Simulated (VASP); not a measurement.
A run of VASP 6.6.1 is set up as follows.

INCAR

```
SYSTEM = CuAu
PREC = Accurate ; ENCUT = 520
EDIFF = 1E-7 ; ISMEAR = 0
SIGMA = 0.1 ; LREAL = .FALSE.
LASPH = .TRUE. ; NELM = 100
ALGO = Normal ; ISIF = 2
LWAVE = .FALSE. ; LCHARG = .TRUE.
GGA = PE ; LELF = .TRUE.
LVHAR = .TRUE. ; NBANDS = 18
```

The input KPOINTS:

```
Automatic mesh
0
G
  6 6 6
  0 0 0
```

File POSCAR:

```
CuAu
1.0
    2.8000000000      0.0000000000      0.0000000000
    0.0000000000      2.8000000000      0.0000000000
    0.0000000000      0.0000000000      3.6700000000
Cu Au
1 1
Direct
    0.5000000000      0.5000000000      0.5000000000
    0.0000000000      0.0000000000      0.0000000000
```

Potentials or basis: VASP PAW PBE potentials, release 64 (Cu, Au).

Command:

```console
$ cat potpaw_PBE.64/Cu/POTCAR potpaw_PBE.64/Au/POTCAR > POTCAR
$ mpirun -np 1 vasp_std > vasp.out
```

(1) Predict the band gap on the k mesh.

(2) Predict the pressure.

Results:

(1) zero (bands 11 and 12 overlap by 7.41 eV).

(2) 7.3 GPa.

Caveat: the k points lie up to 0.37 Å⁻¹ apart, too coarse for converged energies and pressures of a metal; spin-orbit coupling is left out, which moves the levels of the heavy elements.

Time and hardware: the PBE single point behind this (2 atoms in its input) took 9.7 s (wall time) on one MPI rank of Intel Xeon 6975P-C (Granite Rapids). The host was shared with other jobs.
